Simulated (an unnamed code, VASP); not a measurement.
One calculation of TiAl, two programs

```xyz
2
Lattice="2.7677 0.0000 0.0000 0.0000 2.7677 0.0000 0.0000 0.0000 3.9933" Properties=species:S:1:pos:R:3 pbc="T T T"
Ti    1.3838    1.3838    1.9967
Al    0.0000    0.0000    0.0000
```

Alike in both runs: functional LDA; k mesh 12 × 12 × 10; occupations gaussian, width 0.1 eV; no spin polarisation.

The unnamed code relaxed the structure, and its values are those at the end. VASP's run is a single point on that final structure, the one shown.

|  | VASP | unnamed code |
| --- | --- | --- |
| version | VASP 6.6.1 | unnamed code |
| potentials or method | VASP PAW LDA potentials, release 64 (Ti_sv, Al) | scalar-relativistic, plane waves, PAW |
| plane-wave cutoff (eV) | 520 | 420 |
| valence electrons in the cell | 15 | 15 |

```tsv
	VASP	unnamed code	unnamed code less VASP
gap on the k mesh at the Fermi level (eV)	none	none	-
pressure (GPa)	0.2	0.0	-0.18
```

The unnamed code warns that its potentials were made for another functional, while VASP's fit it. LDA's correlation is that of Perdew and Zunger in VASP and of Perdew and Wang (1992) in the unnamed code. A gap of «none» marks a metal or a gap that the smearing closes.

Time and hardware:

- unnamed code: 3.4 s of wall time on 4 threads of an Intel Xeon 6975P-C (Granite Rapids), started by `dft run input.yaml --threads 4 --pin off --max-ram 10240MiB --backend cpu --events-out ev --progress --plain --runs-dir out`.

Each run was timed once on a shared host, so it is rough. The unnamed code's time covers its whole relaxation, of 5 steps. The unnamed code was a development build. These times show the scale of the cost.
